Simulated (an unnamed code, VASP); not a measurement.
BeTe: VASP beside the unnamed code

```
Be Te
1.0
     0.02899    2.82862    2.82862
     2.82862    0.02899    2.82862
     2.85762    2.85762    0.00000
Be Te
1 1
Direct
  0.00113 0.00113 0.99887
  0.24887 0.24887 0.25113
```

Change from the starting cell: shear_xy strain +2.0%.

Alike in both runs: task single point; functional PBE; k mesh 8 × 8 × 8; occupations fermi-dirac, width 0.02 eV; no spin polarisation.

|  | VASP | unnamed code |
| --- | --- | --- |
| version | VASP 6.6.1 | unnamed code |
| potentials or method | VASP PAW PBE potentials, release 64 (Be, Te) | plane waves, PAW |
| plane-wave cutoff (eV) | 600 | 420 |
| valence electrons in the cell | 8 | 18 |

```tsv
	VASP	unnamed code	unnamed code less VASP
gap on the k mesh at the Fermi level (eV)	1.90	1.92	+0.014
pressure (GPa)	0.4	0.2	-0.14
traceless stress, the component that is largest in VASP (GPa)	-1.04	-1.03	+0.005
rms of the force components (eV/Å)	0.004	0.003	-0.0011
```

Atom by atom the forces differ by 0.001 eV/Å (rms over components). The functional is the same, so the differences come from potentials, cutoffs and numerics. VASP's potentials hold 8 valence electrons a cell and the unnamed code's 18, so a difference there can come from the potentials and not from the codes.

Spin-orbit coupling is off throughout.
